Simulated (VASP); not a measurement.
Si2P, 6 atoms in the cell. Symmetry: Pmmn, No. 59, orthorhombic system. Conventional cell: a = 3.328 Å, b = 5.689 Å, c = 5.162 Å, α = 90.00°, β = 90.00°, γ = 90.00°. Within 3.4 Å of Si (site symmetry m) lie 4 P at 2.47 to 3.34 Å and 6 Si at 2.57 to 3.33 Å. Within 3.5 Å of P (site symmetry mm2) lie 8 Si at 2.47 to 3.34 Å and 6 P at 3.33 to 3.45 Å. The cell was generated, and may not be a known phase.

```yaml
Program: VASP 6.6.1
Task: single point
Functional: PBE
Potentials_or_basis: VASP PAW PBE potentials, release 64 (Si, P)
Cutoff: 500 eV
k_mesh: 4 × 3 × 3
Occupations: gaussian, width 0.2 eV
Spin: no spin polarisation
Dipole_correction: no
Further_INCAR_settings: ALGO = Normal; EDIFF = 1e-06; NBANDS = 22
```

Potentials or basis: VASP PAW PBE potentials, release 64 (Si, P).

Launch:

```sh
$ cat potpaw_PBE.64/Si/POTCAR potpaw_PBE.64/P/POTCAR > POTCAR
$ mpirun -np 1 vasp_std > vasp.out
```

Hardware: 1 thread of Intel(R) Xeon(R) Processor (Emerald Rapids), on a shared host.

How long does it take, and how much memory?

Run time: 18 s on 1 thread of Intel(R) Xeon(R) Processor (Emerald Rapids), with other jobs on the host, peak memory 0.19 GiB. Counts: scf iterations 12, k points 12.
